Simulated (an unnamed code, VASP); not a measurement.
CdBr3: VASP beside the unnamed code

```
CELL_PARAMETERS angstrom
5.78943 0.00000 0.00000
-2.89472 5.01380 0.00000
0.00000 0.00000 5.40314
ATOMIC_POSITIONS crystal
Cd 0.00000 0.00000 0.00000
Br 0.16347 0.83653 0.50000
Br 0.16347 0.32694 0.50000
Br 0.67306 0.83653 0.50000
```

Alike in both runs: task single point; functional PBE; k mesh 3 × 3 × 4; occupations gaussian, width 0.1 eV; no spin polarisation.

```csv
,VASP,unnamed code
version,VASP 6.6.1,unnamed code
potentials or method,"VASP PAW PBE potentials, release 64 (Cd, Br)","scalar-relativistic, plane waves, PAW"
plane-wave cutoff (eV),520,420
valence electrons in the cell,33,41
```

```csv
,VASP,unnamed code,unnamed code less VASP
gap on the k mesh at the Fermi level (eV),none,none,-
pressure (GPa),2.0,1.9,-0.04
"traceless stress, the component that is largest in VASP (GPa)",-3.84,-3.87,-0.034
rms of the force components (eV/Å),0.395,0.391,-0.0033
```

Atom by atom the forces differ by 0.003 eV/Å (rms over components). A gap of «none» marks a metal or a gap that the smearing closes. VASP's potentials hold 33 valence electrons a cell and the unnamed code's 41, so a difference there can come from the potentials and not from the codes.

The k mesh is coarse, so the values compare programs but aren't converged.

Run times:

- unnamed code: 2.3 s of wall time on 1 thread of an Intel Xeon 6975P-C (Granite Rapids), started by `dft run input.yaml --threads 1 --pin off --max-ram 2560MiB --backend cpu --events-out ev --progress --plain --runs-dir out`.

Each run was timed once on a host shared with other jobs, which can slow it. A time includes anything else that the run computed. The unnamed code was a development build. These times show the scale of the cost.
